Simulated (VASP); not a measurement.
A run of VASP 6.6.1:

The input POSCAR:

```
Se
1.0
    0.0000000000      3.0138543544      3.0138543544
    3.0138543544      0.0000000000      3.0138543544
    3.0138543544      3.0138543544      0.0000000000
Se
2
Direct
    0.1250000000      0.1250000000      0.1250000000
    0.8750000000      0.8750000000      0.8750000000
```

The input INCAR.step1:

```
SYSTEM = Se
ALGO = Normal
EDIFF = 1E-4
ENCUT = 520
GGA = PE
ISMEAR = -1
LASPH = .True.
LCHARG = .False.
LREAL = .False.
LWAVE = .True.
NBANDS = 13
NELM = 100
PREC = Accurate
SIGMA = 0.1
```

The input INCAR.step2:

```
SYSTEM = Se
ALGO = Normal
EDIFF = 1E-6
ENCUT = 520
ISIF = 2
ISMEAR = -1
ISTART = 1
LASPH = .True.
LCHARG = .False.
LMIXTAU = .True.
LREAL = .False.
LWAVE = .False.
METAGGA = R2SCAN
NBANDS = 13
NELM = 100
PREC = Accurate
SIGMA = 0.1
```

File KPOINTS:

```
k-points
0
Gamma
  10 10 10
  0 0 0
```

Potentials or basis: VASP PAW PBE potentials, release 64 (Se).

Launch:

```sh
$ cat potpaw_PBE.64/Se/POTCAR > POTCAR
$ cp INCAR.step1 INCAR
$ mpirun -np 1 vasp_std > vasp.out
$ cp INCAR.step2 INCAR
$ mpirun -np 1 vasp_std > vasp.out
```

Hardware: 1 thread of Intel(R) Xeon(R) 6975P-C (Granite Rapids), with other jobs on the host.

Task: How long does it take, and how much memory?

Result: It took 35 s on 1 thread of Intel(R) Xeon(R) 6975P-C (Granite Rapids), with other jobs on the host, peak memory 0.19 GiB. Counts: k points 47.
